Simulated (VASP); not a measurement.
# CdF2 (Fm-3m) in VASP: a series of runs

The runs below take CdF2 through single point, relaxation of cell and atoms, with LDA.

Everything below comes from runs of VASP 6.6.1. Logs are shortened: lines on timing, memory, paths and dates and some standing lists are left out, and cuts for length are marked.

**1. The cell of the first run**

It takes space group Fm-3m (No. 225, cubic). The conventional cell has a = 5.400 Å, b = 5.400 Å, c = 5.400 Å, α = 90.00°, β = 90.00°, γ = 90.00°. Within 3.1 Å of Cd (site symmetry m-3m) lie 8 F at 2.34 Å. F (site symmetry -43m) has 4 Cd at 2.34 Å and 6 F at 2.70 Å within 3.1 Å.

**2. Single point, LDA**

INCAR reads:

```
SYSTEM = CdF2
PREC = Accurate
ENCUT = 600
EDIFF = 1E-6
ISMEAR = 0
SIGMA = 0.1
LREAL = .FALSE.
LASPH = .TRUE.
NELM = 120
ALGO = Normal
ISIF = 2
LWAVE = .FALSE.
LCHARG = .FALSE.
NBANDS = 20
GGA_COMPAT = .FALSE.
```

KPOINTS reads:

```
regular mesh
0
G
  6 6 6
  0 0 0
```

POSCAR reads:

```
CdF2
1.0
    0.0000000000      2.7000000000      2.7000000000
    2.7000000000      0.0000000000      2.7000000000
    2.7000000000      2.7000000000      0.0000000000
Cd F
1 2
Direct
    0.0000000000      0.0000000000      0.0000000000
    0.2500000000      0.2500000000      0.2500000000
    0.7500000000      0.7500000000      0.7500000000
```

Potentials or basis: VASP PAW LDA potentials, release 64 (Cd, F).

Launch:

```bash
$ cat potpaw_LDA.64/Cd/POTCAR potpaw_LDA.64/F/POTCAR > POTCAR
$ mpirun -np 1 vasp_std > vasp.out
```

OUTCAR:

```text
SYSTEM = CdF2
   PREC = Accurate
   ENCUT = 600
   EDIFF = 1E-6
   ISMEAR = 0
   LREAL = .FALSE.
   LASPH = .TRUE.
   NELM = 120
   ISIF = 2

 ion  position               nearest neighbor table
   1  0.000  0.000  0.000-   2 2.34   3 2.34   3 2.34   3 2.34   3 2.34   2 2.34   2 2.34   2 2.34

   2  0.250  0.250  0.250-   1 2.34   1 2.34   1 2.34   1 2.34
   3  0.750  0.750  0.750-   1 2.34   1 2.34   1 2.34   1 2.34

  LATTYP: Found a face centered cubic cell.
 ALAT       =     5.4000000000

  Lattice vectors:

 A1 = (   0.0000000000,   2.7000000000,   2.7000000000)
 A2 = (   2.7000000000,   0.0000000000,   2.7000000000)
 A3 = (   2.7000000000,   2.7000000000,   0.0000000000)

Analysis of symmetry for initial positions (statically):
=====================================================================
 Subroutine PRICEL returns:
 Original cell was already a primitive cell.

 Routine SETGRP: Setting up the symmetry group for a
 face centered cubic supercell.

 Subroutine GETGRP returns: Found 48 space group operations
 (whereof 48 operations were pure point group operations)
 out of a pool of 48 trial point group operations.

The static configuration has the point symmetry O_h .

Analysis of symmetry for dynamics (positions and initial velocities):
=====================================================================
 Subroutine PRICEL returns:
 Original cell was already a primitive cell.

 Routine SETGRP: Setting up the symmetry group for a
 face centered cubic supercell.

 Subroutine GETGRP returns: Found 48 space group operations
 (whereof 48 operations were pure point group operations)
 out of a pool of 48 trial point group operations.

The dynamic configuration has the point symmetry O_h .

 Subroutine INISYM returns: Found 48 space group operations
 (whereof 48 operations are pure point group operations),
 and found     1 'primitive' translations

----------------------------------------------------------------------------------------

                                     Primitive cell

  volume of cell :      39.3660

  direct lattice vectors                    reciprocal lattice vectors
     0.000000000  2.700000000  2.700000000    -0.185185185  0.185185185  0.185185185
     2.700000000  0.000000000  2.700000000     0.185185185 -0.185185185  0.185185185
     2.700000000  2.700000000  0.000000000     0.185185185  0.185185185 -0.185185185

  length of vectors
     3.818376618  3.818376618  3.818376618     0.320750150  0.320750150  0.320750150

[... 72 lines left out ...]
   NELM   =    120;   NELMIN=  2; NELMDL= -5     # of ELM steps
   EDIFF  = 0.1E-05   stopping-criterion for ELM
   LREAL  =      F    real-space projection
   EDIFFG = 0.1E-04   stopping-criterion for IOM
   NSW    =      0    number of steps for IOM
   IBRION =     -1    ionic relax: 0-MD 1-quasi-New 2-CG
   NFREE  =      0    steps in history (QN), initial steepest desc. (CG)
   ISIF   =      2    stress and relaxation
   ISYM   =      2    0-nonsym 1-usesym 2-fastsym
   POTIM  = 0.5000    time-step for ionic-motion
   TEBEG  =    0.0;   TEEND  =   0.0 temperature during run
   PSTRESS=    0.0 pullay stress
   NELECT =      26.0000    total number of electrons
   NUPDOWN=      -1.0000    fix difference up-down
   EMIN   =  10.00;   EMAX   =-10.00  energy-range for DOS
   EFERMI =   0.00;   METHOD = LEGACY
   ISMEAR =     0;   SIGMA  =   0.10  broadening in eV -4-tet -1-fermi 0-gaus
   EFERMI_NEDOS =   21; number of points for ismear=-14 and -15
   IALGO  =     38    algorithm
   IMIX   =      4    mixing-type and parameters
     AMIX     =   0.40;   BMIX     =  1.00
     AMIX_MAG =   1.60;   BMIX_MAG =  1.00
  volume/ion in A,a.u.               =      13.12        88.55
  Fermi-wavevector in a.u.,A,eV,Ry     =   1.425691  2.694166 27.655145  2.032596
  Thomas-Fermi vector in A             =   2.546048
   LORBIT       =      0    0 simple, 1 ext, 2 COOP (PROOUT), +10 PAW based schemes
   GGA     = CA    functional components
   LHFCALC =     F    Hartree Fock is set to
   AEXX    =    0.0000 exact exchange contribution
   IVDW    =     0    specifies the selected vdW correction
   LEPSILON=     F    determine dielectric tensor
   LRPA    =     F    only Hartree local field effects (RPA)
 non-spin polarized calculation
 Gauss-broadening in eV      SIGMA  =   0.10
  energy-cutoff  :      600.00
  volume of cell :       39.37
 maximum number of plane-waves:      1363
 NGX is ok and might be reduce to    32
   NGX = 15   NGY = 15   NGZ = 15

 number of electron      25.9999990 magnetization

 Free energy of the ion-electron system (eV)
  ---------------------------------------------------
  ext. energy  EPLUGINS =         0.00000000
  ---------------------------------------------------
  free energy    TOTEN  =       -12.71147556 eV

  energy without entropy =      -12.71147556  energy(sigma->0) =      -12.71147556

 E-fermi :  -1.2052     XC(G=0): -11.0909

 val. band max:       -1.7358329072   @ k =  -0.3333   0.5000   0.1667
 cond. band min:       1.0590322579   @ k =   0.0000   0.0000   0.0000
 fundamental gap:      2.7948651651
 Fermi energy:        -1.2052244300

 k-point     1 :       0.0000    0.0000    0.0000
  band No.  band energies     occupation
      1     -22.1246      2.00000
      2     -20.9617      2.00000
      3      -7.3348      2.00000
      4      -7.3348      2.00000
      5      -7.3348      2.00000
      6      -6.0833      2.00000
[... 357 lines left out ...]
     19      18.1003      0.00000
     20      18.5912      0.00000

------------------------ aborting loop because EDIFF is reached ----------------------------------------

  FORCE on cell =-STRESS in cart. coord.  units (eV):
  Direction    XX          YY          ZZ          XY          YZ          ZX
  --------------------------------------------------------------------------------------
  -------------------------------------------------------------------------------------
  Total       -1.3753166     -1.3753166     -1.3753166      0.0000000      0.0000000      0.0000000
  in kB      -55.9747271    -55.9747271    -55.9747271      0.0000000      0.0000000      0.0000000
  external PRESSURE =     -55.9747271 kB  Pullay stress =       0.0000000 kB

 VOLUME and BASIS-vectors are now :
 -----------------------------------------------------------------------------
  energy-cutoff  :      600.00
  volume of cell :       39.37
      direct lattice vectors                 reciprocal lattice vectors
     0.000000000  2.700000000  2.700000000    -0.185185185  0.185185185  0.185185185
     2.700000000  0.000000000  2.700000000     0.185185185 -0.185185185  0.185185185
     2.700000000  2.700000000  0.000000000     0.185185185  0.185185185 -0.185185185

 POSITION                                       TOTAL-FORCE (eV/Angst)
 -----------------------------------------------------------------------------------
      0.00000      0.00000      0.00000         0.000000     -0.000000     -0.000000
      1.35000      1.35000      1.35000        -0.000000      0.000000      0.000000
      4.05000      4.05000      4.05000         0.000000     -0.000000     -0.000000
 -----------------------------------------------------------------------------------
    total drift:                                0.000000     -0.000000      0.000000

  FREE ENERGIE OF THE ION-ELECTRON SYSTEM (eV)
  ---------------------------------------------------
  free  energy   TOTEN  =       -12.7114755617 eV

  energy  without entropy=      -12.7114755617  energy(sigma->0) =      -12.71147556
```

OSZICAR:

```text
N       E                     dE             d eps       ncg     rms          rms(c)
DAV:   1     0.218693203363E+03    0.21869E+03   -0.16706E+04   656   0.149E+03
DAV:   2    -0.424475701687E+01   -0.22294E+03   -0.21389E+03   680   0.369E+02
DAV:   3    -0.142359971092E+02   -0.99912E+01   -0.99630E+01   728   0.854E+01
DAV:   4    -0.142842241291E+02   -0.48227E-01   -0.48221E-01   692   0.613E+00
DAV:   5    -0.142843994885E+02   -0.17536E-03   -0.17536E-03   728   0.339E-01    0.980E+00
DAV:   6    -0.127391643866E+02    0.15452E+01   -0.35473E+00   820   0.358E+01    0.742E+00
DAV:   7    -0.127483861410E+02   -0.92218E-02   -0.71982E-01   660   0.772E+00    0.423E+00
DAV:   8    -0.127206709624E+02    0.27715E-01   -0.15197E-01   668   0.345E+00    0.720E-01
DAV:   9    -0.127111971338E+02    0.94738E-02   -0.30570E-02   812   0.212E+00    0.984E-02
DAV:  10    -0.127114563564E+02   -0.25922E-03   -0.27904E-03   656   0.540E-01    0.740E-02
DAV:  11    -0.127114826520E+02   -0.26296E-04   -0.10544E-04   712   0.146E-01    0.381E-02
DAV:  12    -0.127114752872E+02    0.73648E-05   -0.43555E-05   668   0.620E-02    0.115E-02
DAV:  13    -0.127114755617E+02   -0.27450E-06   -0.29030E-06   692   0.165E-02
   1 F= -.12711476E+02 E0= -.12711476E+02  d E =-.185727E-14
```

It took 24 s on 1 thread of Intel Xeon 8259CL, shared host; peak memory 0.16 GiB.

What came out:

* Free energy: -12.7115 eV
* Pressure: -5.6 GPa
* Band gap on the k mesh: 2.79 eV (least direct gap 3.26 eV)

Caveat: the cell stands under tension.

**3. Single point, LDA**

This run uses another cell than the first one, of 12.39 Å³/atom.

INCAR reads:

```
SYSTEM = CdF2
  ALGO = Normal
  EDIFF = 1E-6
  ENCUT = 600
  GGA = CA
  GGA_COMPAT = .FALSE.
  ISIF = 2
  ISMEAR = 0
  LASPH = .TRUE.
  LCHARG = .FALSE.
  LREAL = .FALSE.
  LWAVE = .FALSE.
  NBANDS = 20
  NELM = 120
  PREC = Accurate
  SIGMA = 0.02
```

KPOINTS reads:

```
k-points
0
G
  8 8 8
  0 0 0
```

POSCAR reads:

```
CdF2
1.0
    0.0000000000      2.6489458812      2.6489458812
    2.6489458812      0.0000000000      2.6489458812
    2.6489458812      2.6489458812      0.0000000000
Cd F
1 2
Direct
    0.0000000000      0.0000000000      0.0000000000
    0.2500000000      0.2500000000      0.2500000000
    0.7500000000      0.7500000000      0.7500000000
```

Potentials or basis: VASP PAW LDA potentials, release 64 (Cd, F).

Launch:

```bash
$ cat potpaw_LDA.64/Cd/POTCAR potpaw_LDA.64/F/POTCAR > POTCAR
$ mpirun -np 1 vasp_std > vasp.out
```

It took 44 s on 1 thread of Intel Xeon 8259CL, shared host; peak memory 0.16 GiB.

The run converged. Its results:

```yaml
Free_energy: -12.7382 eV
Pressure: 1.0 GPa
Band_gap_on_the_k_mesh: 2.98 eV (least direct gap 3.39 eV)
```

Levels at points of the mesh, in eV from the valence-band top:
| k point | band 11 | band 12 | band 13 | band 14 | band 15 | band 16 |
| --- | --- | --- | --- | --- | --- | --- |
| (0.00, 0.00, 0.00) | -0.41 | -0.41 | -0.41 | 2.98 | 12.53 | 12.53 |
| (0.50, 0.00, 0.00) | -2.11 | -0.35 | -0.35 | 7.33 | 8.95 | 14.58 |
| (0.50, 0.50, 0.00) | -0.62 | -0.10 | -0.10 | 8.16 | 9.62 | 11.54 |

**4. Single point, LDA**

This run uses another cell than the first one, of 12.39 Å³/atom.

INCAR reads:

```
ALGO     = Normal         # electronic algorithm
EDIFF    = 1E-6           # SCF threshold, eV
ENCUT    = 600            # plane-wave cutoff, eV
GGA      = CA             # functional
GGA_COMPAT= False        
ISIF     = 2              # what is computed and relaxed
ISMEAR   = 0              # smearing method
LASPH    = True           # aspherical terms in the spheres
LCHARG   = False          # write CHGCAR
LREAL    = False          # projectors in reciprocal space
LWAVE    = False          # write WAVECAR
NBANDS   = 20             # bands
NELM     = 120            # most SCF steps
PREC     = Accurate       # precision mode
SIGMA    = 0.02           # smearing width, eV
```

KPOINTS reads:

```
k-points
0
Gamma
  8 8 8
```

POSCAR is that of step 3.

Launch:

```bash
$ cat potpaw_LDA.64/Cd/POTCAR potpaw_LDA.64/F/POTCAR > POTCAR
$ mpirun -np 1 vasp_std > vasp.out
```

Wall time 45 s (1 thread of Intel Xeon 8259CL, shared host); peak memory 0.16 GiB.

Results (log left out):

* Free energy: -12.7382 eV
* Pressure: 1.0 GPa
* Band gap on the k mesh: 2.98 eV (least direct gap 3.39 eV)

Levels at points of the mesh, in eV from the valence-band top:
```
           k point  band 9  band 10  band 11  band 12  band 13  band 14  band 15  band 16  band 17  band 18
(0.00, 0.00, 0.00)   -1.15    -1.15    -0.41    -0.41    -0.41     2.98    12.53    12.53    12.53    17.58
(0.50, 0.00, 0.00)   -2.60    -2.11    -2.11    -0.35    -0.35     7.33     8.95    14.58    14.58    18.15
(0.50, 0.50, 0.00)   -3.34    -3.17    -0.62    -0.10    -0.10     8.16     9.62    11.54    14.38    14.38
```

[end of part 1 of 2]
